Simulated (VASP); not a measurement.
# Sn (I4_1/amd) in VASP: further runs

The runs below take Sn through electric field gradients, with LDA.

Program: VASP 6.6.1. These are calculated values, not measurements. Logs are shortened: lines on timing, memory, paths and dates and some standing lists are left out, and cuts for length are marked.

## (1) The cell of the first run

The structure is tetragonal, space group I4_1/amd (No. 141). Conventional cell: a = 5.812 Å, b = 5.812 Å, c = 3.171 Å, α = 90.00°, β = 90.00°, γ = 90.00°. Sn (site symmetry -4m2) has 10 Sn at 3.01 to 3.76 Å within 4.0 Å.

## (2) Electric field gradients, LDA (26.78 Å³/atom)

The input, INCAR:

```
ALGO = Normal
EDIFF = 1E-8
ENCUT = 520
GGA = CA
ISIF = 2
ISMEAR = -1
LASPH = True
LCHARG = False
LEFG = True
LREAL = False
LWAVE = False
NBANDS = 21
NELM = 60
PREC = Accurate
SIGMA = 0.05
```

The input, KPOINTS:

```
k-points
0
Gamma
  15 15 15
```

The input, POSCAR:

```
Sn
1.0
   -2.9060979205      2.9060979205      1.5853300606
    2.9060979205     -2.9060979205      1.5853300606
    2.9060979205      2.9060979205     -1.5853300606
Sn
2
Direct
    0.0000000000      0.0000000000      0.0000000000
    0.7500000000      0.2500000000      0.5000000000
```

Potentials or basis: VASP PAW LDA potentials, release 64 (Sn_d).

On the command line:

```console
$ cat potpaw_LDA.64/Sn_d/POTCAR > POTCAR
$ mpirun -np 1 vasp_std > vasp.out
```

OUTCAR:

```text
EDIFF = 1E-8
   ENCUT = 520
   GGA = CA
   ISIF = 2
   ISMEAR = -1
   LASPH = True
   LREAL = False
   NELM = 60
   PREC = Accurate

 ion  position               nearest neighbor table
   1  0.000  0.000  0.000-   2 3.01   2 3.01   2 3.01   2 3.01   2 3.76   2 3.76   2 3.76   2 3.76

   2  0.750  0.250  0.500-   1 3.01   1 3.01   1 3.01   1 3.01   1 3.76   1 3.76   1 3.76   1 3.76

  LATTYP: Found a body centered tetragonal cell.
 ALAT       =     5.8121958410
 C/A-ratio  =     0.5455184594

  Lattice vectors:

 A1 = (  -2.9060979205,   2.9060979205,   1.5853300606)
 A2 = (   2.9060979205,  -2.9060979205,   1.5853300606)
 A3 = (   2.9060979205,   2.9060979205,  -1.5853300606)

Analysis of symmetry for initial positions (statically):
=====================================================================
 Subroutine PRICEL returns:
 Original cell was already a primitive cell.

 Routine SETGRP: Setting up the symmetry group for a
 body centered tetragonal supercell.

 Subroutine GETGRP returns: Found 16 space group operations
 (whereof  8 operations were pure point group operations)
 out of a pool of 16 trial point group operations.

The static configuration has the point symmetry D_2d.
 The point group associated with its full space group is D_4h.

Analysis of symmetry for dynamics (positions and initial velocities):
=====================================================================
 Subroutine PRICEL returns:
 Original cell was already a primitive cell.

 Routine SETGRP: Setting up the symmetry group for a
 body centered tetragonal supercell.

 Subroutine GETGRP returns: Found 16 space group operations
 (whereof  8 operations were pure point group operations)
 out of a pool of 16 trial point group operations.

The dynamic configuration has the point symmetry D_2d.
 The point group associated with its full space group is D_4h.

 Subroutine INISYM returns: Found 16 space group operations
 (whereof  8 operations are pure point group operations),
 and found     1 'primitive' translations

----------------------------------------------------------------------------------------

                                     Primitive cell

  volume of cell :      53.5550

  direct lattice vectors                    reciprocal lattice vectors
    -2.906097921  2.906097921  1.585330061     0.000000000  0.172052014  0.315391736
     2.906097921 -2.906097921  1.585330061     0.172052014  0.000000000  0.315391736
     2.906097921  2.906097921 -1.585330061     0.172052014  0.172052014  0.000000000

  length of vectors
     4.405006430  4.405006430  4.405006430     0.359268483  0.359268483  0.243318292

  position of ions in fractional coordinates (direct lattice)
     0.000000000  0.000000000  0.000000000
     0.750000000  0.250000000  0.500000000

  ion indices of the primitive-cell ions
   primitive index   ion index
                 1           1
                 2           2

----------------------------------------------------------------------------------------

 KPOINTS: k-points

Automatic generation of k-mesh.
 Grid dimensions read from file:
 generate k-points for:   15   15   15

 Generating k-lattice:

  Cartesian coordinates                     Fractional coordinates (reciprocal lattice)
     0.000000000  0.011470134  0.021026116     0.066666667  0.000000000 -0.000000000
     0.011470134  0.000000000  0.021026116     0.000000000  0.066666667 -0.000000000
     0.011470134  0.011470134  0.000000000     0.000000000  0.000000000  0.066666667

  Length of vectors
     0.023951232  0.023951232  0.016221219

  Shift w.r.t. Gamma in fractional coordinates (k-lattice)
     0.000000000  0.000000000  0.000000000

 Subroutine IBZKPT returns following result:
 ===========================================

 Found    288 irreducible k-points:

 Following reciprocal coordinates:
            Coordinates               Weight
  0.000000  0.000000  0.000000      1.000000
  0.066667  0.000000  0.000000      8.000000
  0.133333 -0.000000  0.000000      8.000000
  0.200000  0.000000 -0.000000      8.000000
  0.266667 -0.000000  0.000000      8.000000
  0.333333  0.000000 -0.000000      8.000000
[... 16 lines left out ...]
  0.133333  0.133333  0.000000      8.000000
  0.200000  0.133333 -0.000000     16.000000
 [... further k-points ...]
   k-points           NKPTS =    288   k-points in BZ     NKDIM =    288   number of bands    NBANDS=     21
   number of dos      NEDOS =    301   number of ions     NIONS =      2
   total plane-waves  NPLWV =  46656
   dimension x,y,z NGX =    36 NGY =   36 NGZ =   36
   dimension x,y,z NGXF=    72 NGYF=   72 NGZF=   72
   ions per type =               2
   NGX,Y,Z   is equivalent  to a cutoff of  13.59, 13.59, 13.59 a.u.
   NGXF,Y,Z  is equivalent  to a cutoff of  27.17, 27.17, 27.17 a.u.
 SYSTEM =  unknown system
   PREC   = accura    normal or accurate (medium, high low for compatibility)
   ISTART =      0    job   : 0-new  1-cont  2-samecut
   ICHARG =      2    charge: 1-file 2-atom 10-const
   ISPIN  =      1    spin polarized calculation?
   LNONCOLLINEAR =      F non collinear calculations
   LSORBIT =      F    spin-orbit coupling
   LASPH  =      T    aspherical Exc in radial PAW
   ENCUT  =  520.0 eV  38.22 Ry    6.18 a.u.   8.19  8.19  8.19*2*pi/ulx,y,z
   NELM   =     60;   NELMIN=  2; NELMDL= -5     # of ELM steps
   EDIFF  = 0.1E-07   stopping-criterion for ELM
   LREAL  =      F    real-space projection
   EDIFFG = 0.1E-06   stopping-criterion for IOM
   NSW    =      0    number of steps for IOM
   IBRION =     -1    ionic relax: 0-MD 1-quasi-New 2-CG
   NFREE  =      0    steps in history (QN), initial steepest desc. (CG)
   ISIF   =      2    stress and relaxation
   ISYM   =      2    0-nonsym 1-usesym 2-fastsym
   POTIM  = 0.5000    time-step for ionic-motion
   TEBEG  =    0.0;   TEEND  =   0.0 temperature during run
   PSTRESS=    0.0 pullay stress
   NELECT =      28.0000    total number of electrons
   NUPDOWN=      -1.0000    fix difference up-down
   EMIN   =  10.00;   EMAX   =-10.00  energy-range for DOS
   EFERMI =   0.00;   METHOD = LEGACY
   ISMEAR =    -1;   SIGMA  =   0.05  broadening in eV -4-tet -1-fermi 0-gaus
   EFERMI_NEDOS =   21; number of points for ismear=-14 and -15
   IALGO  =     38    algorithm
   IMIX   =      4    mixing-type and parameters
     AMIX     =   0.40;   BMIX     =  1.00
     AMIX_MAG =   1.60;   BMIX_MAG =  1.00
  volume/ion in A,a.u.               =      26.78       180.70
  Fermi-wavevector in a.u.,A,eV,Ry     =   1.318846  2.492258 23.665362  1.739355
  Thomas-Fermi vector in A             =   2.448787
   LORBIT       =      0    0 simple, 1 ext, 2 COOP (PROOUT), +10 PAW based schemes
   GGA     = CA    functional components
   LHFCALC =     F    Hartree Fock is set to
   AEXX    =    0.0000 exact exchange contribution
   IVDW    =     0    specifies the selected vdW correction
   LEPSILON=     F    determine dielectric tensor
   LRPA    =     F    only Hartree local field effects (RPA)
 non-spin polarized calculation
  energy-cutoff  :      520.00
  volume of cell :       53.56
 maximum number of plane-waves:      1463
 NGX is ok and might be reduce to    36

 number of electron      28.0000008 magnetization

 Free energy of the ion-electron system (eV)
  ---------------------------------------------------
  ext. energy  EPLUGINS =         0.00000000
  ---------------------------------------------------
  free energy    TOTEN  =        -8.97691650 eV

  energy without entropy =       -8.96945272  energy(sigma->0) =       -8.97318461

 E-fermi :   7.8579     XC(G=0): -10.6097

 val. band max:        7.8520939399   @ k =  -0.1333  -0.2000   0.1333
 cond. band min:       7.8694336255   @ k =  -0.4000  -0.4000   0.2667
 fundamental gap:      0.0173396857
 Fermi energy:         7.8579285833

 k-point     1 :       0.0000    0.0000    0.0000
  band No.  band energies     occupation
      1     -13.7076      2.00000
      2     -13.6163      2.00000
      3     -13.5739      2.00000
      4     -13.5594      2.00000
      5     -13.4018      2.00000
      6     -13.4018      2.00000
[... 13 lines left out ...]
     20      17.8918      0.00000
     21      18.5499      0.00000

 k-point     2 :       0.0667    0.0000    0.0000
  band No.  band energies     occupation
      1     -13.7047      2.00000
      2     -13.6069      2.00000
      3     -13.5704      2.00000
      4     -13.5483      2.00000
      5     -13.4089      2.00000
      6     -13.4081      2.00000
[... 520 lines left out ...]
 k-point    24 :       0.2000    0.1333   -0.0000
  band No.  band energies     occupation
      1     -13.6630      2.00000
      2     -13.5250      2.00000
      3     -13.5188      2.00000
      4     -13.4708      2.00000
      5     -13.4647      2.00000
      6     -13.4460      2.00000
[... 13 lines left out ...]
     20      15.1049      0.00000
     21      16.0045      0.00000

 [... further k-points ...]
[... 5 lines left out ...]
  --------------------------------------------------------------------------------------
  -------------------------------------------------------------------------------------
  Total       -0.3151523     -0.3151523     -0.6438325      0.0000000      0.0000000      0.0000000
  in kB       -9.4282453     -9.4282453    -19.2611982      0.0000000      0.0000000      0.0000000
  external PRESSURE =     -12.7058963 kB  Pullay stress =       0.0000000 kB

 VOLUME and BASIS-vectors are now :
 -----------------------------------------------------------------------------
  energy-cutoff  :      520.00
  volume of cell :       53.56
      direct lattice vectors                 reciprocal lattice vectors
    -2.906097921  2.906097921  1.585330061     0.000000000  0.172052014  0.315391736
     2.906097921 -2.906097921  1.585330061     0.172052014  0.000000000  0.315391736
     2.906097921  2.906097921 -1.585330061     0.172052014  0.172052014  0.000000000

 POSITION                                       TOTAL-FORCE (eV/Angst)
 -----------------------------------------------------------------------------------
      0.00000      0.00000      0.00000         0.000000      0.000000     -0.000000
      0.00000      2.90610      0.79267        -0.000000     -0.000000      0.000000
 -----------------------------------------------------------------------------------
    total drift:                               -0.000000      0.000000     -0.000000

  FREE ENERGIE OF THE ION-ELECTRON SYSTEM (eV)
  ---------------------------------------------------
  free  energy   TOTEN  =        -8.9769164970 eV

  energy  without entropy=       -8.9694527180  energy(sigma->0) =       -8.97318461

 Electric field gradients (V/A^2)
---------------------------------------------------------------------
 ion       V_xx      V_yy      V_zz      V_xy      V_xz      V_yz
---------------------------------------------------------------------
   1     -22.719   -22.719    45.438     0.001     0.000     0.000
   2     -22.719   -22.719    45.438     0.001     0.000     0.000
---------------------------------------------------------------------

 Electric field gradients after diagonalization (V/A^2)
 (convention: |V_zz| > |V_xx| > |V_yy|)
----------------------------------------------------------------------
 ion       V_xx      V_yy      V_zz     asymmetry (V_yy - V_xx)/ V_zz
----------------------------------------------------------------------
   1     -22.720   -22.718    45.438       0.000
   2     -22.720   -22.718    45.438       0.000
----------------------------------------------------------------------

           NMR quadrupolar parameters

 Cq : quadrupolar parameter    Cq=e*Q*V_zz/h
 eta: asymmetry parameters     (V_yy - V_xx)/ V_zz
 Q  : nuclear electric quadrupole moment in mb (millibarn)
----------------------------------------------------------------------
 ion       Cq(MHz)       eta       Q (mb)
----------------------------------------------------------------------
   1       0.110       0.000       1.000
   2       0.110       0.000       1.000
----------------------------------------------------------------------
```

It took 3.9 min on 1 thread of Intel Xeon Platinum 8259CL at 2.50GHz (Skylake/Cascade Lake), shared host; peak memory 0.36 GiB.

Results:

```yaml
Free_energy: -8.9769 eV
Pressure: -1.3 GPa
Band_gap_on_the_k_mesh: zero (bands 14 and 15 overlap by 4.33 eV)
Largest_electric_field_gradient_by_atom: Sn +45.4 V/Å²
```

Stress tensor (GPa, compression positive):
```
-0.94  0.00  0.00
 0.00 -0.94  0.00
 0.00  0.00 -1.93
```

Levels at points of the mesh, in eV from the Fermi level:
```
           k point  band 10  band 11  band 12  band 13  band 14  band 15  band 16  band 17  band 18  band 19
(0.00, 0.00, 0.00)   -21.04   -11.24    -3.67    -1.99    -1.99     3.07     6.25     6.25     6.84     6.93
```

Electric field gradients, principal values (V/Å²):
| atom | least | middle | greatest (by size) |
| --- | --- | --- | --- |
| 1 Sn | -22.718 | -22.720 | 45.438 |
| 2 Sn | -22.718 | -22.720 | 45.438 |

Caveat: without QUAD_EFG the Cq values of the log hold for a quadrupole moment of 1 mb, not for the nuclei; spin-orbit coupling is left out, which moves the levels of the heavy elements.

(Continued in part 2 of 3.)
